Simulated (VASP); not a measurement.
## Ag: elastic constants with LDA

The system is Ag.

```
Ag
1.0
     0.00000    1.89629    1.89629
     1.89629    0.00000    1.89629
     1.89629    1.89629    0.00000
Ag
1
Direct
  0.00000 0.00000 0.00000
```

| Item | Value |
| --- | --- |
| Program | VASP 6.6.1 |
| Task | elastic constants |
| Functional | LDA |
| Potentials or basis | VASP PAW LDA potentials, release 64 (Ag) |
| Cutoff | 600 eV |
| k mesh | 20 × 20 × 20 |
| Occupations | fermi-dirac, width 0.15 eV |
| Spin | no spin polarisation |
| Dipole correction | no |
| Ions in elastic constants | relaxed |
| Further INCAR settings | ALGO = Normal; EDIFF = 1e-08; NBANDS = 12; IBRION = 6; POTIM = 0.015; NSW = 1; ISIF = 3 |

| Item | Value |
| --- | --- |
| Elastic constants C11, C12, C44 | 366, 291, 128 GPa |
| Voigt bulk modulus | 316 GPa |

Elastic tensor in Voigt notation (GPa, in the Cartesian axes of the cell as first typed):
```
366 291 291   0   0   0
291 366 291   0   0   0
291 291 366   0   0   0
  0   0   0 128   0   0
  0   0   0   0 128   0
  0   0   0   0   0 128
```

Clamped-ion elastic tensor (GPa):
```
366 291 291   0   0   0
291 366 291   0   0   0
291 291 366   0   0   0
  0   0   0 128   0   0
  0   0   0   0 128   0
  0   0   0   0   0 128
```

Run time: 40 min on 1 thread of Intel(R) Xeon(R) Platinum 8259CL CPU @ 2.50GHz (Skylake/Cascade Lake), on a shared host, peak memory 0.79 GiB.

Pressure term: the cell is under a pressure of 35.2 GPa, the mean of the first three numbers on OUTCAR's first "in kB" line. With IBRION = 6, VASP's tables follow a convention in which the nine constants of the upper-left block (C11, C12, …, C33) lack the cell's pressure, while stability, moduli and sound speeds follow from the slopes of stress against strain, which include it. So 35.2 GPa was added to those nine, and the others, such as C44, are unchanged. That makes C11 366 GPa in place of 331, and the Voigt bulk modulus 316 GPa in place of 281.

Caveat: the cell is under stress, which shifts elastic constants.
